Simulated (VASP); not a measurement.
# MgO (Fm-3m) in VASP: notebook

Aim: see how the results for MgO move with the level of theory and the settings. Levels: PBEsol, LDA. Tasks: single point.

Everything below comes from runs of VASP 6.6.1. Logs are shortened: lines on timing, memory, paths and dates and some standing lists are left out, and cuts for length are marked.

**The experiment to reproduce.**

From “Electronic structure of alkaline earth and post-transition metal oxides”, 2009, arxiv:0908.1581, for a bulk crystal of MgO: band gap 7.83 eV.

How close the calculation comes is told below.

### 1 The cell of the first run

Symmetry: Fm-3m, No. 225, cubic system. The conventional cell has a = 4.214 Å, b = 4.214 Å, c = 4.214 Å, α = 90.00°, β = 90.00°, γ = 90.00°. Within 2.8 Å of Mg (site symmetry m-3m) lie 6 O at 2.11 Å. Within 2.8 Å of O (site symmetry m-3m) lie 6 Mg at 2.11 Å.

### 2 Single point, PBEsol

The input, INCAR:

```
SYSTEM = MgO
PREC = Accurate ; ENCUT = 600
EDIFF = 1E-6 ; ISMEAR = 0
SIGMA = 0.01 ; LREAL = .FALSE.
LASPH = .TRUE. ; NELM = 120
ALGO = Normal ; ISIF = 2
LWAVE = .FALSE. ; LCHARG = .TRUE.
GGA = PS ; LELF = .TRUE.
LVHAR = .TRUE. ; NBANDS = 11
GGA_COMPAT = .FALSE.
```

The input, KPOINTS:

```
Automatic mesh
0
G
  10 10 10
  0 0 0
```

The input, POSCAR:

```
MgO
1.0
    0.0000000000      2.1071526842      2.1071526842
    2.1071526842      0.0000000000      2.1071526842
    2.1071526842      2.1071526842      0.0000000000
Mg O
1 1
Direct
    0.0000000000      0.0000000000      0.0000000000
    0.5000000000      0.5000000000      0.5000000000
```

Potentials or basis: VASP PAW PBE potentials, release 64 (Mg, O).

Launch:

```console
$ cat potpaw_PBE.64/Mg/POTCAR potpaw_PBE.64/O/POTCAR > POTCAR
$ mpirun -np 1 vasp_std > vasp.out
```

OUTCAR:

```text
SYSTEM = MgO
   PREC = Accurate
   ENCUT = 600
   EDIFF = 1E-6
   ISMEAR = 0
   LREAL = .FALSE.
   LASPH = .TRUE.
   NELM = 120
   ISIF = 2
   GGA = PS

 ion  position               nearest neighbor table
   1  0.000  0.000  0.000-   2 2.11   2 2.11   2 2.11   2 2.11   2 2.11   2 2.11
   2  0.500  0.500  0.500-   1 2.11   1 2.11   1 2.11   1 2.11   1 2.11   1 2.11

  LATTYP: Found a face centered cubic cell.
 ALAT       =     4.2143053684

  Lattice vectors:

 A1 = (   0.0000000000,   2.1071526842,   2.1071526842)
 A2 = (   2.1071526842,   0.0000000000,   2.1071526842)
 A3 = (   2.1071526842,   2.1071526842,   0.0000000000)

Analysis of symmetry for initial positions (statically):
=====================================================================
 Subroutine PRICEL returns:
 Original cell was already a primitive cell.

 Routine SETGRP: Setting up the symmetry group for a
 face centered cubic supercell.

 Subroutine GETGRP returns: Found 48 space group operations
 (whereof 48 operations were pure point group operations)
 out of a pool of 48 trial point group operations.

The static configuration has the point symmetry O_h .

Analysis of symmetry for dynamics (positions and initial velocities):
=====================================================================
 Subroutine PRICEL returns:
 Original cell was already a primitive cell.

 Routine SETGRP: Setting up the symmetry group for a
 face centered cubic supercell.

 Subroutine GETGRP returns: Found 48 space group operations
 (whereof 48 operations were pure point group operations)
 out of a pool of 48 trial point group operations.

The dynamic configuration has the point symmetry O_h .

 Subroutine INISYM returns: Found 48 space group operations
 (whereof 48 operations are pure point group operations),
 and found     1 'primitive' translations

----------------------------------------------------------------------------------------

                                     Primitive cell

  volume of cell :      18.7119

  direct lattice vectors                    reciprocal lattice vectors
     0.000000000  2.107152684  2.107152684    -0.237287029  0.237287029  0.237287029
     2.107152684  0.000000000  2.107152684     0.237287029 -0.237287029  0.237287029
     2.107152684  2.107152684  0.000000000     0.237287029  0.237287029 -0.237287029

  length of vectors
     2.979963904  2.979963904  2.979963904     0.410993190  0.410993190  0.410993190

  position of ions in fractional coordinates (direct lattice)
     0.000000000  0.000000000  0.000000000
     0.500000000  0.500000000  0.500000000

  ion indices of the primitive-cell ions
   primitive index   ion index
                 1           1
                 2           2

----------------------------------------------------------------------------------------

 KPOINTS: Automatic mesh

Automatic generation of k-mesh.
 Grid dimensions read from file:
 generate k-points for:   10   10   10

 Generating k-lattice:

  Cartesian coordinates                     Fractional coordinates (reciprocal lattice)
    -0.023728703  0.023728703  0.023728703     0.100000000  0.000000000  0.000000000
     0.023728703 -0.023728703  0.023728703     0.000000000  0.100000000  0.000000000
     0.023728703  0.023728703 -0.023728703     0.000000000  0.000000000  0.100000000

  Length of vectors
     0.041099319  0.041099319  0.041099319

  Shift w.r.t. Gamma in fractional coordinates (k-lattice)
     0.000000000  0.000000000  0.000000000

 Subroutine IBZKPT returns following result:
 ===========================================

 Found     47 irreducible k-points:

 Following reciprocal coordinates:
            Coordinates               Weight
  0.000000  0.000000  0.000000      1.000000
  0.100000  0.000000  0.000000      8.000000
  0.200000  0.000000  0.000000      8.000000
  0.300000  0.000000  0.000000      8.000000
  0.400000  0.000000  0.000000      8.000000
  0.500000  0.000000  0.000000      4.000000
[... 16 lines left out ...]
  0.300000  0.300000  0.000000      6.000000
  0.400000  0.300000  0.000000     24.000000
 [... further k-points ...]
   k-points           NKPTS =     47   k-points in BZ     NKDIM =     47   number of bands    NBANDS=     11
   number of dos      NEDOS =    301   number of ions     NIONS =      2
   total plane-waves  NPLWV =  13824
   dimension x,y,z NGX =    24 NGY =   24 NGZ =   24
   dimension x,y,z NGXF=    48 NGYF=   48 NGZF=   48
   ions per type =               1   1
   NGX,Y,Z   is equivalent  to a cutoff of  13.39, 13.39, 13.39 a.u.
   NGXF,Y,Z  is equivalent  to a cutoff of  26.78, 26.78, 26.78 a.u.
 SYSTEM =  MgO
   PREC   = accura    normal or accurate (medium, high low for compatibility)
   ISTART =      0    job   : 0-new  1-cont  2-samecut
   ICHARG =      2    charge: 1-file 2-atom 10-const
   ISPIN  =      1    spin polarized calculation?
   LNONCOLLINEAR =      F non collinear calculations
   LSORBIT =      F    spin-orbit coupling
   LASPH  =      T    aspherical Exc in radial PAW
   ENCUT  =  600.0 eV  44.10 Ry    6.64 a.u.   5.95  5.95  5.95*2*pi/ulx,y,z
   NELM   =    120;   NELMIN=  2; NELMDL= -5     # of ELM steps
   EDIFF  = 0.1E-05   stopping-criterion for ELM
   LREAL  =      F    real-space projection
[... 7 lines left out ...]
   TEBEG  =    0.0;   TEEND  =   0.0 temperature during run
   PSTRESS=    0.0 pullay stress
   NELECT =       8.0000    total number of electrons
   NUPDOWN=      -1.0000    fix difference up-down
   EMIN   =  10.00;   EMAX   =-10.00  energy-range for DOS
   EFERMI =   0.00;   METHOD = LEGACY
   ISMEAR =     0;   SIGMA  =   0.01  broadening in eV -4-tet -1-fermi 0-gaus
   EFERMI_NEDOS =   21; number of points for ismear=-14 and -15
   IALGO  =     38    algorithm
   IMIX   =      4    mixing-type and parameters
     AMIX     =   0.40;   BMIX     =  1.00
     AMIX_MAG =   1.60;   BMIX_MAG =  1.00
  volume/ion in A,a.u.               =       9.36        63.14
  Fermi-wavevector in a.u.,A,eV,Ry     =   1.233291  2.330582 20.694545  1.521006
  Thomas-Fermi vector in A             =   2.368027
   LORBIT       =      0    0 simple, 1 ext, 2 COOP (PROOUT), +10 PAW based schemes
   GGA     = PS    functional components
   LHFCALC =     F    Hartree Fock is set to
   AEXX    =    0.0000 exact exchange contribution
   IVDW    =     0    specifies the selected vdW correction
   LEPSILON=     F    determine dielectric tensor
   LRPA    =     F    only Hartree local field effects (RPA)
 non-spin polarized calculation
 Gauss-broadening in eV      SIGMA  =   0.01
  energy-cutoff  :      600.00
  volume of cell :       18.71
 maximum number of plane-waves:       636
   NGX = 11   NGY = 11   NGZ = 11

 number of electron       8.0000005 magnetization

 Free energy of the ion-electron system (eV)
  ---------------------------------------------------
  ext. energy  EPLUGINS =         0.00000000
  ---------------------------------------------------
  free energy    TOTEN  =       -12.51543809 eV

  energy without entropy =      -12.51543809  energy(sigma->0) =      -12.51543809

 E-fermi :   3.1462     XC(G=0): -11.3022

 val. band max:        3.0535256138   @ k =   0.0000   0.0000   0.0000
 cond. band min:       7.6736953823   @ k =   0.0000   0.0000   0.0000
 fundamental gap:      4.6201697685
 Fermi energy:         3.1461884640

 k-point     1 :       0.0000    0.0000    0.0000
  band No.  band energies     occupation
      1     -14.1432      2.00000
      2       3.0535      2.00000
      3       3.0535      2.00000
      4       3.0535      2.00000
      5       7.6737      0.00000
      6      18.6788      0.00000
      7      18.6788      0.00000
      8      18.6788      0.00000
      9      22.5167      0.00000
     10      24.3988      0.00000
     11      24.3988      0.00000

 k-point     2 :       0.1000    0.0000    0.0000
  band No.  band energies     occupation
      1     -14.0359      2.00000
      2       2.3903      2.00000
      3       2.9850      2.00000
      4       2.9850      2.00000
      5       8.3082      0.00000
      6      17.4176      0.00000
      7      18.9197      0.00000
      8      18.9197      0.00000
      9      23.6720      0.00000
     10      23.6720      0.00000
     11      24.1938      0.00000

 k-point     3 :       0.2000    0.0000    0.0000
  band No.  band energies     occupation
      1     -13.7404      2.00000
      2       1.0539      2.00000
      3       2.8115      2.00000
      4       2.8115      2.00000
      5       9.5011      0.00000
      6      15.9102      0.00000
      7      19.4087      0.00000
      8      19.4087      0.00000
      9      22.9763      0.00000
     10      22.9763      0.00000
     11      25.1505      0.00000

 k-point     4 :       0.3000    0.0000    0.0000
  band No.  band energies     occupation
      1     -13.3406      2.00000
      2      -0.2810      2.00000
      3       2.6080      2.00000
      4       2.6080      2.00000
      5      10.4159      0.00000
      6      15.2469      0.00000
      7      19.5358      0.00000
      8      19.5358      0.00000
      9      23.4080      0.00000
     10      23.4080      0.00000
     11      24.5534      0.00000
[... 239 lines left out ...]
 k-point    22 :      -0.2000    0.2000    0.0000
  band No.  band energies     occupation
      1     -13.2217      2.00000
      2      -0.0813      2.00000
      3       1.6958      2.00000
      4       2.6044      2.00000
      5      11.3870      0.00000
      6      14.7835      0.00000
      7      18.0313      0.00000
      8      20.7057      0.00000
      9      21.3544      0.00000
     10      24.2458      0.00000
     11      27.7216      0.00000

 k-point    23 :       0.3000    0.3000    0.0000
  band No.  band energies     occupation
      1     -13.1343      2.00000
      2      -0.1384      2.00000
      3       2.1047      2.00000
      4       2.1047      2.00000
      5      11.8046      0.00000
      6      13.2886      0.00000
      7      17.3449      0.00000
      8      20.8321      0.00000
      9      20.8321      0.00000
     10      27.0606      0.00000
     11      30.3106      0.00000

 k-point    24 :       0.4000    0.3000    0.0000
  band No.  band energies     occupation
      1     -12.8814      2.00000
      2      -0.5682      2.00000
      3       1.7328      2.00000
      4       1.9561      2.00000
      5      12.5060      0.00000
      6      13.0550      0.00000
      7      16.5171      0.00000
      8      21.0777      0.00000
      9      21.2819      0.00000
     10      27.7975      0.00000
     11      29.9134      0.00000

 [... further k-points ...]

------------------------ aborting loop because EDIFF is reached ----------------------------------------

  FORCE on cell =-STRESS in cart. coord.  units (eV):
  Direction    XX          YY          ZZ          XY          YZ          ZX
  --------------------------------------------------------------------------------------
  -------------------------------------------------------------------------------------
  Total       -0.0869962     -0.0869962     -0.0869962     -0.0000000      0.0000000      0.0000000
  in kB       -7.4489093     -7.4489093     -7.4489093     -0.0000000      0.0000000      0.0000000
  external PRESSURE =      -7.4489093 kB  Pullay stress =       0.0000000 kB

 VOLUME and BASIS-vectors are now :
 -----------------------------------------------------------------------------
  energy-cutoff  :      600.00
  volume of cell :       18.71
      direct lattice vectors                 reciprocal lattice vectors
     0.000000000  2.107152684  2.107152684    -0.237287029  0.237287029  0.237287029
     2.107152684  0.000000000  2.107152684     0.237287029 -0.237287029  0.237287029
     2.107152684  2.107152684  0.000000000     0.237287029  0.237287029 -0.237287029

 POSITION                                       TOTAL-FORCE (eV/Angst)
 -----------------------------------------------------------------------------------
      0.00000      0.00000      0.00000         0.000000      0.000000      0.000000
      2.10715      2.10715      2.10715        -0.000000     -0.000000      0.000000
 -----------------------------------------------------------------------------------
    total drift:                               -0.000000     -0.000000      0.000000

  FREE ENERGIE OF THE ION-ELECTRON SYSTEM (eV)
  ---------------------------------------------------
  free  energy   TOTEN  =       -12.5154380921 eV

  energy  without entropy=      -12.5154380921  energy(sigma->0) =      -12.51543809
```

Wall time 12 s (1 thread of Intel Xeon 8481C, shared host); peak memory 0.14 GiB.

What came out:

```
Free energy            : -12.5154 eV
Pressure               : -0.7 GPa
Band gap on the k mesh : 4.62 eV
```

Levels at points of the mesh, in eV from the valence-band top:
| k point | band 2 | band 3 | band 4 | band 5 | band 6 | band 7 |
| --- | --- | --- | --- | --- | --- | --- |
| (0.00, 0.00, 0.00) | 0.00 | 0.00 | 0.00 | 4.62 | 15.63 | 15.63 |
| (0.50, 0.00, 0.00) | -4.67 | -0.66 | -0.66 | 7.74 | 12.49 | 16.16 |
| (0.50, 0.50, 0.00) | -4.14 | -1.36 | -1.36 | 8.92 | 9.86 | 12.96 |

Caveat: the PAW data sets were made with another functional, which shifts forces and pressure a little.

### 3 Single point, LDA

This run uses another cell than the first one, of 8.99 Å³/atom.

The input, INCAR:

```
SYSTEM = MgO
PREC = Accurate
ENCUT = 600
EDIFF = 1E-6
ISMEAR = 0
SIGMA = 0.01
LREAL = .FALSE.
LASPH = .TRUE.
NELM = 120
ALGO = Normal
ISIF = 2
LWAVE = .FALSE.
LCHARG = .FALSE.
NBANDS = 11
GGA_COMPAT = .FALSE.
```

The input, KPOINTS:

```
regular mesh
0
G
  10 10 10
  0 0 0
```

The input, POSCAR:

```
MgO
1.0
    0.0000000000      2.0796006949      2.0796006949
    2.0796006949      0.0000000000      2.0796006949
    2.0796006949      2.0796006949      0.0000000000
Mg O
1 1
Direct
    0.0000000000      0.0000000000      0.0000000000
    0.5000000000      0.5000000000      0.5000000000
```

Potentials or basis: VASP PAW LDA potentials, release 64 (Mg, O).

Launch:

```console
$ cat potpaw_LDA.64/Mg/POTCAR potpaw_LDA.64/O/POTCAR > POTCAR
$ mpirun -np 1 vasp_std > vasp.out
```

It took 7.8 s on 1 thread of Intel Xeon (Emerald Rapids), shared host; peak memory 0.13 GiB.

It converged, with:

```yaml
Free_energy: -13.4482 eV
Pressure: -2.0 GPa
Band_gap_on_the_k_mesh: 5.04 eV
```

Levels at points of the mesh, in eV from the valence-band top:
| k point | band 1 | band 2 | band 3 | band 4 | band 5 | band 6 | band 7 | band 8 |
| --- | --- | --- | --- | --- | --- | --- | --- | --- |
| (0.00, 0.00, 0.00) | -17.20 | 0.00 | 0.00 | 0.00 | 5.04 | 15.73 | 15.73 | 15.73 |
| (0.50, 0.00, 0.00) | -15.75 | -4.87 | -0.71 | -0.71 | 7.97 | 12.83 | 16.39 | 16.39 |
| (0.50, 0.50, 0.00) | -15.47 | -4.31 | -1.43 | -1.43 | 8.93 | 10.12 | 13.29 | 19.21 |

As with any semilocal functional, this LDA gap is likely too small.

### 4 Against experiment

Step 2. Against the measured gap of MgO, 7.83 eV (quoted in “Electronic structure of alkaline earth and post-transition metal oxides”, 2009, arxiv:0908.1581), the calculated 4.62 eV is off by -3.21 eV. The value is that of PBEsol, without temperature or zero-point motion. Semilocal functionals fall short of measured gaps as a rule.
